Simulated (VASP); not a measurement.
Wanted: the native input for a VASP 6.6.1 run.

| Item | Value |
| --- | --- |
| Task | single point |
| Functional | LDA |
| Potentials or basis | VASP PAW LDA potentials, release 64 (Cm, Se) |
| Cutoff | 500 eV |
| k mesh | 5 × 5 × 5 |
| Occupations | gaussian, width 0.05 eV |
| Spin | collinear spin |
| Starting moments | [7.49, -0.08, -0.08] μB |
| Hubbard terms | Cm f U = 6.0 eV |
| Dipole correction | no |
| Further INCAR settings | ALGO = Normal; EDIFF = 1e-06; NBANDS = 26 |

The structure of CmSe2 lies in POSCAR:

```
CmSe2
1.0
    0.0000000000      3.4046647951      3.4046647951
    3.4046647951      0.0000000000      3.4046647951
    3.4046647951      3.4046647951      0.0000000000
Cm Se
1 2
Direct
    0.0000000000      0.0000000000      0.0000000000
    0.2500000000      0.2500000000      0.2500000000
    0.7500000000      0.7500000000      0.7500000000
```

The input as run:

INCAR

```
SYSTEM = CmSe2
  PREC = Accurate
  ENCUT = 500
  EDIFF = 1E-6
  ISMEAR = 0
  SIGMA = 0.05
  LREAL = .False.
  LASPH = .True.
  NELM = 200
  ALGO = Normal
  ISIF = 2
  LWAVE = .False.
  LCHARG = .False.
  ISPIN = 2
  MAGMOM = 7.49 -0.08 -0.08
  LORBIT = 11
  LMAXMIX = 6
  LDAU = .True.
  LDAUTYPE = 2
  LDAUL = 3 -1
  LDAUU = 6 0
  LDAUJ = 0 0
  LDAUPRINT = 1
  NBANDS = 26
  GGA_COMPAT = .False.
```

KPOINTS

```
Automatic mesh
0
Gamma
  5 5 5
  0 0 0
```

Potentials or basis: VASP PAW LDA potentials, release 64 (Cm, Se).

The run is started by

```sh
$ cat potpaw_LDA.64/Cm/POTCAR potpaw_LDA.64/Se/POTCAR > POTCAR
$ mpirun -np 1 vasp_std > vasp.out
```

It gave:

```yaml
Pressure: -0.1 GPa
Net_moment: 6.90 μB per cell
Site_moments: Cm +6.83; Se -0.07 μB
Valence_electrons_inside_the_program's_atomic_spheres: Cm 16.14; Se 3.86
```

Caveat: the magnetic or orbital state may not be the lowest.

It took 2 min on 1 thread of Intel Xeon 8259CL, on a shared host, peak memory 0.22 GiB.
